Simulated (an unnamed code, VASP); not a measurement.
Two plane-wave programs on ScGaTeSe2

Contents of INCAR:

```
SYSTEM = ScGaTeSe2
PREC = Accurate
ENCUT = 520
EDIFF = 1E-6
ISMEAR = 0
SIGMA = 0.1
LREAL = .FALSE.
LASPH = .TRUE.
NELM = 150
ALGO = Normal
ISIF = 2
LWAVE = .FALSE.
LCHARG = .TRUE.
ISPIN = 2
MAGMOM = 1 0 0 0 0
LORBIT = 11
LMAXMIX = 4
GGA = PE
LELF = .TRUE.
LVHAR = .TRUE.
NBANDS = 33
```

The input KPOINTS:

```
regular mesh
0
G
  6 6 4
  0 0 0
```

File POSCAR:

```
ScGaTeSe2
1.0
    5.1287975196      0.0000000000      0.0000000000
   -2.5643987598      4.4416689428      0.0000000000
    0.0000000000      0.0000000000      5.6178440754
Sc Ga Te Se
1 1 1 2
Direct
    0.3333333333      0.6666666667      0.0000000000
    0.0000000000      0.0000000000      0.0000000000
    0.3333333333      0.6666666667      0.5000000000
    0.6666666667      0.3333333333      0.2332956846
    0.6666666667      0.3333333333      0.7667043154
```

Input for the unnamed code:

```yaml
crystal:
  lattice:
    - [5.1287975196, 0.0, 0.0]
    - [-2.5643987598, 4.4416689428, 0.0]
    - [0.0, 0.0, 5.6178440754]
  atoms:
    - { symbol: Sc, position: [0.3333333333, 0.6666666667, 0.0], spin: 1.0 }
    - { symbol: Ga, position: [0.0, 0.0, 0.0] }
    - { symbol: Te, position: [0.3333333333, 0.6666666667, 0.5] }
    - { symbol: Se, position: [0.6666666667, 0.3333333333, 0.2332956846] }
    - { symbol: Se, position: [0.6666666667, 0.3333333333, 0.7667043154] }
basis:
  ecutwfc: 420
kpoints:
  mp_grid: { grid: [6, 6, 4] }
hamiltonian:
  xc: pbe
scf:
  occupations: { method: gaussian, width: 0.1 }
  lower_state_search: "off"
output:
  forces: true
  stress: true
  eigenvalues: true
  populations: true
magnetization:
  spin_polarized: true
```

Alike in both runs: task single point; functional PBE; k mesh 6 × 6 × 4; occupations gaussian, width 0.1 eV; collinear spin.

|  | VASP | unnamed code |
| --- | --- | --- |
| version | VASP 6.6.1 | unnamed code |
| potentials or method | VASP PAW PBE potentials, release 64 (Sc_sv, Ga_d, Te, Se) | scalar-relativistic, plane waves, PAW |
| plane-wave cutoff (eV) | 520 | 420 |
| valence electrons in the cell | 42 | 72 |

```csv
,VASP,unnamed code,unnamed code less VASP
gap on the k mesh at the Fermi level (eV),none,none,-
pressure (GPa),0.1,0.0,-0.06
rms of the force components (eV/Å),0.006,0.002,-0.0040
net moment per atom (μB),0.00,0.00,0.000
```

Atom by atom the forces differ by 0.004 eV/Å (rms over components). A gap of «none» marks a metal or a gap that the smearing closes. The functional is the same, so the differences come from potentials, cutoffs and numerics. VASP's potentials hold 42 valence electrons a cell and the unnamed code's 72, so a difference there can come from the potentials and not from the codes. The unnamed code's warnings: seeded moment not kept.

Spin-orbit coupling is off throughout.

How long it took:

|  | unnamed code | VASP |
| --- | --- | --- |
| wall time | 41 s | not given |
| run on | 1 thread | 1 core |
| processor | Intel Xeon at 2.7 GHz | Intel Xeon 6975P-C (Granite Rapids) |
| launch command | `dft run input.yaml --threads 1 --pin off --max-ram 2560MiB --backend cpu --events-out ev --progress --plain --runs-dir out` | `mpirun -np 1 vasp_std > vasp.out` |

Each time is that of a single run on a shared host, so it is rough. A run may also have computed things that aren't shown. The unnamed code was a development build. These times show the scale of the cost.
